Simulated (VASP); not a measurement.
AlN: single point with PBE

AlN, a slab with vacuum:

```
CELL_PARAMETERS angstrom
3.13200 0.00000 0.00000
-1.56600 2.71239 0.00000
0.00000 0.00000 28.00000
ATOMIC_POSITIONS crystal
Al 0.33333 0.66667 0.50766
N 0.66667 0.33333 0.49234
```

```yaml
Program: VASP 6.6.1
Task: single point
Functional: PBE
Potentials_or_basis: VASP PAW PBE potentials, release 64 (Al, N)
Cutoff: 520 eV
k_mesh: 9 × 9 × 1
Occupations: gaussian, width 0.02 eV
Spin: no spin polarisation
```

```yaml
Largest_force: 2.527 eV/Å
Band_gap_on_the_k_mesh: 1.98 eV (least direct gap 2.25 eV)
```

Forces in eV/Å, atoms in the order of the input:
```
Al   0.000  0.000 -2.527
N    0.000  0.000  2.527
```

Levels at points of the mesh, in eV from the valence-band top:
| k point | band 2 | band 3 | band 4 | band 5 | band 6 | band 7 |
| --- | --- | --- | --- | --- | --- | --- |
| (0.00, 0.00, 0.00) | -2.55 | -0.27 | -0.27 | 1.98 | 4.24 | 4.72 |

It took 48 s on 1 thread of Intel Xeon 8481C (shared host), peak memory 0.34 GiB.
